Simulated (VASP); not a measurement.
Runs of VASP 6.6.1 on PbSeS. The structure is that of space group P3m1 (No. 156), or close to it. The cells are those of the table. 

```tsv
task	level	potentials or basis	cell	cutoff (eV)	gap on the mesh (eV)	relaxed volume (Å³/atom)	largest force (eV/Å)
relaxation of cell and atoms	LDA	VASP PAW LDA potentials, release 64 (Pb_d, S, Se)	relaxed from a = 3.824, b = 3.824, c = 30.603 Å, angles 90.0, 90.0, 120.0°, 3 atoms	600	none	120.16	-
single point	LDA	VASP PAW LDA potentials, release 64 (Pb_d, S, Se)	a = 3.700, b = 3.700, c = 30.603 Å, angles 90.0, 90.0, 120.0°, 3 atoms	520	none	-	(a)
relaxation of cell and atoms	PBEsol	VASP PAW PBE potentials, release 64 (Pb_d, S, Se)	relaxed from a = 3.824, b = 3.824, c = 30.603 Å, angles 90.0, 90.0, 120.0°, 3 atoms	600	none	123.07	-
single point	PBEsol	VASP PAW PBE potentials, release 64 (Pb_d, S, Se)	a = 3.740, b = 3.740, c = 30.603 Å, angles 90.0, 90.0, 120.0°, 3 atoms	520	none	-	0.02
```

Alike in all rows: no spin polarisation; k mesh 12 × 12 × 1; smearing fermi-dirac 0.02 eV.

Q: Estimate the missing entries.

A: (a) 0.01.

Caveats: spin-orbit coupling is left out, which moves the levels of the heavy elements; the PAW data sets were made with another functional, which shifts forces and pressure a little (some runs).

A k mesh can miss the band edges, and the runs leave out spin-orbit coupling on Pb, Se.

A gap of «none» marks levels without a gap at the run's occupations.

Wall-clock times with 3 atoms in the input: LDA single point, 1.9 min; PBEsol single point, 2.3 min; LDA cell relaxation, 14 min; PBEsol cell relaxation, 15 min. They ran on one MPI rank of Intel Xeon 6975P-C (Granite Rapids). Launch command: `mpirun -np 1 vasp_std > vasp.out`. The times give a sense of scale, and aren't a controlled comparison. The hosts were shared with other jobs.
